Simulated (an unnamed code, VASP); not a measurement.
**One calculation of KF, two programs**

File INCAR:

```
SYSTEM = KF
  PREC = Accurate
  ENCUT = 520
  EDIFF = 1E-6
  ISMEAR = -1
  SIGMA = 0.02
  LREAL = .False.
  LASPH = .True.
  NELM = 100
  ALGO = Normal
  ISIF = 2
  LWAVE = .False.
  LCHARG = .False.
  GGA = PE
  NBANDS = 24
```

File KPOINTS:

```
regular mesh
0
Gamma
  6 6 6
  0 0 0
```

Contents of POSCAR:

```
KF
1.0
    4.6644023058      0.0000000000      0.0000000000
   -2.3322011529      3.8841258561      0.0000000000
    0.0000000000      0.0000000000      5.2712956397
K F
2 2
Direct
    0.3297951940      0.6595903880     -0.0625000000
    0.6702048060      0.3404096120      0.4375000000
    0.3308253212      0.6616506424      0.4375000000
    0.6691746788      0.3383493576      0.9375000000
```

Input for the unnamed code:

```yaml
crystal:
  lattice:
    - [4.6644023058, 0.0, 0.0]
    - [-2.3322011529, 3.8841258561, 0.0]
    - [0.0, 0.0, 5.2712956397]
  atoms:
    - { symbol: K, position: [0.329795194, 0.659590388, -0.0625] }
    - { symbol: K, position: [0.670204806, 0.340409612, 0.4375] }
    - { symbol: F, position: [0.3308253212, 0.6616506424, 0.4375] }
    - { symbol: F, position: [0.6691746788, 0.3383493576, 0.9375] }
kpoints:
  mp_grid: { grid: [6, 6, 6] }
  band_path:
    path:
      - [0.0, 0.0, 0.0]
      - [0.5, 0.0, 0.0]
      - [0.3333333333, 0.3333333333, 0.0]
      - [0.0, 0.0, 0.5]
      - [0.5, 0.0, 0.5]
      - [0.3333333333, 0.3333333333, 0.5]
    npoints: 1
hamiltonian:
  xc: pbe
scf:
  occupations: { method: fermi_dirac, width: 0.02 }
  n_extra_bands: 5
output:
  forces: true
  stress: true
  eigenvalues: true
```

Change from the starting cell: uniaxial_x strain +4.0%.

Alike in both runs: task single point; functional PBE; k mesh 6 × 6 × 6; occupations fermi-dirac, width 0.02 eV; no spin polarisation.

|  | VASP | unnamed code |
| --- | --- | --- |
| version | VASP 6.6.1 | unnamed code |
| potentials or method | VASP PAW PBE potentials, release 64 (K_sv, F) | plane waves, PAW |
| plane-wave cutoff (eV) | 520 | 420 |
| valence electrons in the cell | 32 | 32 |

```csv
,VASP,unnamed code,unnamed code less VASP
gap on the k mesh at the Fermi level (eV),5.22,5.24,+0.015
pressure (GPa),0.3,0.3,+0.01
"traceless stress, the component that is largest in VASP (GPa)",0.75,0.71,-0.041
```

Run times:

|  | unnamed code | VASP |
| --- | --- | --- |
| wall time | 2.2 s | not given |
| run on | 4 threads | 1 core |
| processor | Arm Neoverse V1 | Intel Xeon Platinum 8488C (Sapphire Rapids) |
| launch command | `dft run input.yaml --threads 4 --pin off --max-ram 4608MiB --backend cpu --events-out ev --progress --plain --runs-dir out` | `mpirun -np 1 vasp_std > vasp.out` |

Each time is that of a single run on a shared host, so it is rough. A run may also have computed things that aren't shown. The unnamed code was a development build.
